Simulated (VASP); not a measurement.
# As in VASP: single point with PBEsol+D4

Aim: the single point of As with PBEsol+D4.

All numbers are computed with VASP 6.6.1; they aren't measurements. Logs are shortened: lines on timing, memory, paths and dates and some standing lists are left out, and cuts for length are marked.

### Step 1. The cell of the first run

The cell holds a sheet with vacuum, 2 atoms: a = 3.526 Å, b = 3.526 Å, c = 26.600 Å, α = 90.00°, β = 90.00°, γ = 120.00°.

### Step 2. Single point, PBEsol+D4

Input file INCAR:

```
PREC = Accurate
ENCUT = 400
EDIFF = 1E-6
ISMEAR = 0
SIGMA = 0.03
LREAL = F
LASPH = T
NELM = 120
ALGO = Normal
ISIF = 2
LWAVE = F
LCHARG = F
LDIPOL = T
IDIPOL = 3
DIPOL = 0.5 0.5 0.289
GGA = PS
IVDW = 13
NBANDS = 12
GGA_COMPAT = F
NELMDL = -8
```

Input file KPOINTS:

```
regular mesh
0
Gamma
  12 12 1
```

Input file POSCAR:

```
As
1.0
    3.5256610692      0.0000000000      0.0000000000
   -1.7628305346      3.0533120510      0.0000000000
    0.0000000000      0.0000000000     26.6000000028
As
2
Direct
    0.3333333333      0.6666666667      0.2632802961
    0.6666666667      0.3333333333      0.3156670723
```

Potentials or basis: VASP PAW PBE potentials, release 64 (As).

Started as:

```console
$ cat potpaw_PBE.64/As/POTCAR > POTCAR
$ mpirun -np 1 vasp_std > vasp.out
```

OUTCAR:

```text
PREC = Accurate
   ENCUT = 400
   EDIFF = 1E-6
   ISMEAR = 0
   LREAL = F
   LASPH = T
   NELM = 120
   ISIF = 2
   GGA = PS
   IVDW = 13
   NELMDL = -8

 ion  position               nearest neighbor table
   1  0.333  0.667  0.263-   2 2.47   2 2.47   2 2.47
   2  0.667  0.333  0.316-   1 2.47   1 2.47   1 2.47

  LATTYP: Found a hexagonal cell.
 ALAT       =     3.5256610692
 C/A-ratio  =     7.5446843814

  Lattice vectors:

 A1 = (   3.5256610692,   0.0000000000,   0.0000000000)
 A2 = (  -1.7628305346,   3.0533120510,   0.0000000000)
 A3 = (   0.0000000000,   0.0000000000,  26.6000000028)

Analysis of symmetry for initial positions (statically):
=====================================================================
 Subroutine PRICEL returns:
 Original cell was already a primitive cell.

 Routine SETGRP: Setting up the symmetry group for a
 hexagonal supercell.

 Subroutine GETGRP returns: Found 12 space group operations
 (whereof  6 operations were pure point group operations)
 out of a pool of 24 trial point group operations.

The static configuration has the point symmetry C_3v.
 The point group associated with its full space group is D_3d.

Analysis of symmetry for dynamics (positions and initial velocities):
=====================================================================
 Subroutine PRICEL returns:
 Original cell was already a primitive cell.

 Routine SETGRP: Setting up the symmetry group for a
 hexagonal supercell.

 Subroutine GETGRP returns: Found 12 space group operations
 (whereof  6 operations were pure point group operations)
 out of a pool of 24 trial point group operations.

The dynamic configuration has the point symmetry C_3v.
 The point group associated with its full space group is D_3d.

 Subroutine INISYM returns: Found 12 space group operations
 (whereof  6 operations are pure point group operations),
 and found     1 'primitive' translations

----------------------------------------------------------------------------------------

                                     Primitive cell

  volume of cell :     286.3475

  direct lattice vectors                    reciprocal lattice vectors
     3.525661069  0.000000000  0.000000000     0.283634751  0.163756600  0.000000000
    -1.762830535  3.053312051  0.000000000     0.000000000  0.327513200  0.000000000
     0.000000000  0.000000000 26.600000003     0.000000000  0.000000000  0.037593985

  length of vectors
     3.525661069  3.525661069 26.600000003     0.327513200  0.327513200  0.037593985

  position of ions in fractional coordinates (direct lattice)
     0.333333333  0.666666667  0.263280296
     0.666666667  0.333333333  0.315667072

  ion indices of the primitive-cell ions
   primitive index   ion index
                 1           1
                 2           2

----------------------------------------------------------------------------------------

 KPOINTS: regular mesh

Automatic generation of k-mesh.
 Grid dimensions read from file:
 generate k-points for:   12   12    1

 Generating k-lattice:

  Cartesian coordinates                     Fractional coordinates (reciprocal lattice)
     0.023636229  0.013646383  0.000000000     0.083333333  0.000000000  0.000000000
     0.000000000  0.027292767  0.000000000     0.000000000  0.083333333  0.000000000
     0.000000000  0.000000000  0.037593985     0.000000000  0.000000000  1.000000000

  Length of vectors
     0.027292767  0.027292767  0.037593985

  Shift w.r.t. Gamma in fractional coordinates (k-lattice)
     0.000000000  0.000000000  0.000000000

 Subroutine IBZKPT returns following result:
 ===========================================

 Found     19 irreducible k-points:

 Following reciprocal coordinates:
            Coordinates               Weight
  0.000000  0.000000  0.000000      1.000000
  0.083333  0.000000  0.000000      6.000000
  0.166667  0.000000  0.000000      6.000000
  0.250000  0.000000  0.000000      6.000000
  0.333333  0.000000  0.000000      6.000000
  0.416667  0.000000  0.000000      6.000000
[... 11 lines left out ...]
  0.333333  0.250000  0.000000     12.000000
  0.333333  0.333333  0.000000      2.000000
   k-points           NKPTS =     19   k-points in BZ     NKDIM =     19   number of bands    NBANDS=     12
   number of dos      NEDOS =    301   number of ions     NIONS =      2
   total plane-waves  NPLWV = 103680
   dimension x,y,z NGX =    24 NGY =   24 NGZ =  180
   dimension x,y,z NGXF=    48 NGYF=   48 NGZF=  360
   ions per type =               2
   NGX,Y,Z   is equivalent  to a cutoff of  11.32, 11.32, 11.25 a.u.
   NGXF,Y,Z  is equivalent  to a cutoff of  22.63, 22.63, 22.50 a.u.
 SYSTEM =  unknown system
   PREC   = accura    normal or accurate (medium, high low for compatibility)
   ISTART =      0    job   : 0-new  1-cont  2-samecut
   ICHARG =      2    charge: 1-file 2-atom 10-const
   ISPIN  =      1    spin polarized calculation?
   LNONCOLLINEAR =      F non collinear calculations
   LSORBIT =      F    spin-orbit coupling
   LASPH  =      T    aspherical Exc in radial PAW
   ENCUT  =  400.0 eV  29.40 Ry    5.42 a.u.   5.75  5.75 43.38*2*pi/ulx,y,z
   NELM   =    120;   NELMIN=  2; NELMDL= -8     # of ELM steps
   EDIFF  = 0.1E-05   stopping-criterion for ELM
   LREAL  =      F    real-space projection
   EDIFFG = 0.1E-04   stopping-criterion for IOM
   NSW    =      0    number of steps for IOM
   IBRION =     -1    ionic relax: 0-MD 1-quasi-New 2-CG
   NFREE  =      0    steps in history (QN), initial steepest desc. (CG)
   ISIF   =      2    stress and relaxation
   ISYM   =      2    0-nonsym 1-usesym 2-fastsym
   POTIM  = 0.5000    time-step for ionic-motion
   TEBEG  =    0.0;   TEEND  =   0.0 temperature during run
   PSTRESS=    0.0 pullay stress
   NELECT =      10.0000    total number of electrons
   NUPDOWN=      -1.0000    fix difference up-down
   EMIN   =  10.00;   EMAX   =-10.00  energy-range for DOS
   EFERMI =   0.00;   METHOD = LEGACY
   ISMEAR =     0;   SIGMA  =   0.03  broadening in eV -4-tet -1-fermi 0-gaus
   EFERMI_NEDOS =   21; number of points for ismear=-14 and -15
   IALGO  =     38    algorithm
   IMIX   =      4    mixing-type and parameters
     AMIX     =   0.40;   BMIX     =  1.00
     AMIX_MAG =   1.60;   BMIX_MAG =  1.00
  volume/ion in A,a.u.               =     143.17       966.18
  Fermi-wavevector in a.u.,A,eV,Ry     =   0.535111  1.011213  3.895940  0.286344
  Thomas-Fermi vector in A             =   1.559825
   LORBIT       =      0    0 simple, 1 ext, 2 COOP (PROOUT), +10 PAW based schemes
   GGA     = PS    functional components
   LHFCALC =     F    Hartree Fock is set to
   AEXX    =    0.0000 exact exchange contribution
   IVDW    =    13    specifies the selected vdW correction
   LEPSILON=     F    determine dielectric tensor
   LRPA    =     F    only Hartree local field effects (RPA)
 non-spin polarized calculation
 Gauss-broadening in eV      SIGMA  =   0.03
  energy-cutoff  :      400.00
  volume of cell :      286.35
 maximum number of plane-waves:      5225
 NGX is ok and might be reduce to    24

 dipolmoment           0.000000      0.000000     -0.000006 electrons x Angstroem

 number of electron      10.0000003 magnetization

 dipolmoment           0.000000      0.000000      0.000001 electrons x Angstroem

 Free energy of the ion-electron system (eV)
  ---------------------------------------------------
  ext. energy  EPLUGINS =         0.00000000
  ---------------------------------------------------
  free energy    TOTEN  =       -10.00898509 eV

  energy without entropy =      -10.00898509  energy(sigma->0) =      -10.00898509

 E-fermi :  -3.6334     XC(G=0):  -2.0063

 val. band max:       -3.7956316582   @ k =   0.0000   0.0000   0.0000
 cond. band min:      -2.3626794272   @ k =   0.3333   0.0000   0.0000
 fundamental gap:      1.4329522310
 Fermi energy:        -3.6334110317

 k-point     1 :       0.0000    0.0000    0.0000
  band No.  band energies     occupation
      1     -17.8044      2.00000
      2     -11.2140      2.00000
      3      -4.6445      2.00000
      4      -3.7956      2.00000
      5      -3.7956      2.00000
      6      -1.6661      0.00000
      7      -0.2421      0.00000
      8      -0.2421      0.00000
      9       0.9873      0.00000
     10       1.2523      0.00000
     11       1.6441      0.00000
     12       1.9269      0.00000

 k-point     2 :       0.0833    0.0000    0.0000
  band No.  band energies     occupation
      1     -17.7060      2.00000
      2     -11.1852      2.00000
      3      -4.7607      2.00000
      4      -4.5892      2.00000
      5      -4.0252      2.00000
      6      -1.0785      0.00000
      7      -0.3214      0.00000
      8      -0.0101      0.00000
      9       1.1352      0.00000
     10       1.3657      0.00000
     11       1.7553      0.00000
     12       2.0434      0.00000

 k-point     3 :       0.1667    0.0000    0.0000
  band No.  band energies     occupation
      1     -17.4131      2.00000
      2     -11.1470      2.00000
      3      -6.2153      2.00000
      4      -4.5274      2.00000
      5      -4.4590      2.00000
      6      -1.5668      0.00000
      7       0.4318      0.00000
      8       0.4391      0.00000
      9       1.4914      0.00000
     10       1.7274      0.00000
     11       2.0877      0.00000
     12       2.3791      0.00000
[... 211 lines left out ...]
 k-point    18 :       0.3333    0.2500    0.0000
  band No.  band energies     occupation
      1     -14.6586      2.00000
      2     -13.3520      2.00000
      3      -8.3315      2.00000
      4      -6.5281      2.00000
      5      -5.5509      2.00000
      6      -1.8137      0.00000
      7       0.2049      0.00000
      8       0.9080      0.00000
      9       3.9298      0.00000
     10       4.5282      0.00000
     11       4.8684      0.00000
     12       5.3958      0.00000

 k-point    19 :       0.3333    0.3333    0.0000
  band No.  band energies     occupation
      1     -13.9841      2.00000
      2     -13.9841      2.00000
      3      -8.5910      2.00000
      4      -6.0121      2.00000
      5      -6.0121      2.00000
      6      -2.0897      0.00000
      7       0.7345      0.00000
      8       0.7345      0.00000
      9       4.2127      0.00000
     10       5.2914      0.00000
     11       5.2915      0.00000
     12       5.9808      0.00000

------------------------ aborting loop because EDIFF is reached ----------------------------------------

 vacuum level on the upper side and lower side of the slab       (xc-potential included)        -0.007        -0.007

  DFT-D4 for vdW energy calculation

  Edisp (eV):   -0.23722

  FORCE on cell =-STRESS in cart. coord.  units (eV):
  Direction    XX          YY          ZZ          XY          YZ          ZX
  --------------------------------------------------------------------------------------
  -------------------------------------------------------------------------------------
  Total       0.11115     0.11115     0.16087     0.00000    -0.00000     0.00000
  in kB       0.62189     0.62189     0.90013     0.00000    -0.00000     0.00000
  external pressure =        0.71 kB  Pullay stress =        0.00 kB

 VOLUME and BASIS-vectors are now :
 -----------------------------------------------------------------------------
  energy-cutoff  :      400.00
  volume of cell :      286.35
      direct lattice vectors                 reciprocal lattice vectors
     3.525661069  0.000000000  0.000000000     0.283634751  0.163756600  0.000000000
    -1.762830535  3.053312051  0.000000000     0.000000000  0.327513200  0.000000000
     0.000000000  0.000000000 26.600000003     0.000000000  0.000000000  0.037593985

 POSITION                                       TOTAL-FORCE (eV/Angst)
 -----------------------------------------------------------------------------------
     -0.00000      2.03554      7.00326         0.000000     -0.000000     -0.119420
      1.76283      1.01777      8.39674        -0.000000      0.000000      0.119420
 -----------------------------------------------------------------------------------
    total drift:                               -0.000000     -0.000000      0.000010

  FREE ENERGIE OF THE ION-ELECTRON SYSTEM (eV)
  ---------------------------------------------------
  free  energy   TOTEN  =       -10.2462100677 eV

  energy  without entropy=      -10.2462100677  energy(sigma->0) =      -10.24621007

 vacuum level on the upper side and lower side of the slab         1.459         1.458
```

It took 34 s on 1 thread of Intel Xeon 8481C, shared host; peak memory 0.3 GiB.

What came out:

```yaml
Free_energy: -10.2462 eV
Largest_force: 0.119 eV/Å
Band_gap_on_the_k_mesh: 1.43 eV (least direct gap 2.13 eV)
Dispersion_energy_per_atom: -0.119 eV
```

Forces in eV/Å, atoms in the order of the input:
```
As   0.000  0.000 -0.119
As   0.000  0.000  0.119
```

Caveat: the PAW data sets were made with another functional, which shifts forces and pressure a little.
